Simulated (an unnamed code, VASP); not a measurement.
SnO2 in VASP and in the unnamed code

INCAR

```
  PREC = Accurate
  ENCUT = 520
  EDIFF = 1E-6
  ISMEAR = 0
  SIGMA = 0.05
  LREAL = False
  LASPH = True
  NELM = 60
  ALGO = Normal
  ISIF = 2
  LWAVE = False
  LCHARG = False
  NBANDS = 64
```

The input KPOINTS:

```
Automatic mesh
0
Gamma
  6 6 6
```

Contents of POSCAR:

```
SnO2
1.0
    4.8527940637      0.0000000000      0.0000000000
    0.0000000000      6.1983836132      0.0000000000
    0.0000000000      0.0000000000      5.3689759357
Sn O
4 8
Direct
    0.5000000000      0.6673419135      0.7500000000
    0.0000000000      0.8326580865      0.2500000000
    0.5000000000      0.3326580865      0.2500000000
    0.0000000000      0.1673419135      0.7500000000
    0.7309254637      0.6050162923      0.0776916535
    0.2309254637      0.8949837077      0.9223083465
    0.7690745363      0.8949837077      0.5776916535
    0.2690745363      0.6050162923      0.4223083465
    0.7309254637      0.3949837077      0.5776916535
    0.2309254637      0.1050162923      0.4223083465
    0.7690745363      0.1050162923      0.0776916535
    0.2690745363      0.3949837077      0.9223083465
```

Input for the unnamed code:

```yaml
crystal:
  lattice:
    - [4.8527940637, 0.0, 0.0]
    - [0.0, 6.1983836132, 0.0]
    - [0.0, 0.0, 5.3689759357]
  atoms:
    - { symbol: Sn, position: [0.5, 0.6673419135, 0.75] }
    - { symbol: Sn, position: [0.0, 0.8326580865, 0.25] }
    - { symbol: Sn, position: [0.5, 0.3326580865, 0.25] }
    - { symbol: Sn, position: [0.0, 0.1673419135, 0.75] }
    - { symbol: O, position: [0.7309254637, 0.6050162923, 0.0776916535] }
    - { symbol: O, position: [0.2309254637, 0.8949837077, 0.9223083465] }
    - { symbol: O, position: [0.7690745363, 0.8949837077, 0.5776916535] }
    - { symbol: O, position: [0.2690745363, 0.6050162923, 0.4223083465] }
    - { symbol: O, position: [0.7309254637, 0.3949837077, 0.5776916535] }
    - { symbol: O, position: [0.2309254637, 0.1050162923, 0.4223083465] }
    - { symbol: O, position: [0.7690745363, 0.1050162923, 0.0776916535] }
    - { symbol: O, position: [0.2690745363, 0.3949837077, 0.9223083465] }
basis:
  ecutwfc: 520.0
kpoints:
  mp_grid: { grid: [6, 6, 6] }
hamiltonian:
  xc: lda
  pseudopotentials: { kind: paw, paw: { folder: soft_1 } }
scf:
  occupations: { method: gaussian, width: 0.05 }
output:
  forces: true
  stress: true
  eigenvalues: true
```

Change from the starting cell: volume 13.458 Å^3 an atom, stretch along b over the lengths across it, relative to the relaxed cell 1.0549.

Alike in both runs: task single point; functional LDA; k mesh 6 × 6 × 6; occupations gaussian, width 0.05 eV; no spin polarisation.

|  | VASP | unnamed code |
| --- | --- | --- |
| version | VASP 6.6.1 | unnamed code |
| potentials or method | VASP PAW LDA potentials, release 64 (Sn_d, O), cutoff 520 eV | scalar-relativistic, plane waves, PAW |
| valence electrons in the cell | 104 | 104 |

VASP gave:

```
gap on the k mesh at the Fermi level (eV)                     : 0.10
least direct gap on the mesh (eV)                             : 0.10
pressure (GPa)                                                : -21.4
traceless stress, the component that is largest in VASP (GPa) : -3.75
rms of the force components (eV/Å)                            : 0.188
```

Q: What did the unnamed code give for the same quantities?

A: gap on the k mesh at the Fermi level (eV): 0.09; least direct gap on the mesh (eV): 0.09; pressure (GPa): -22.1; traceless stress, the component that is largest in VASP (GPa): -3.64; rms of the force components (eV/Å): 0.198.

LDA's correlation is that of Perdew and Zunger in VASP and of Perdew and Wang (1992) in the unnamed code. Atom by atom the forces differ by 0.012 eV/Å (rms over components).

Run times:

- unnamed code: 23 s of wall time on 4 threads of an Arm Neoverse N1, started by `dft run input.yaml --threads 4 --pin off --max-ram 8192MiB --backend cpu --events-out ev --progress --plain --runs-dir out`.

Each time is that of a single run on a host shared with other jobs, which can slow it. A time includes anything else that the run computed. The unnamed code was a development build. These times show the scale of the cost.
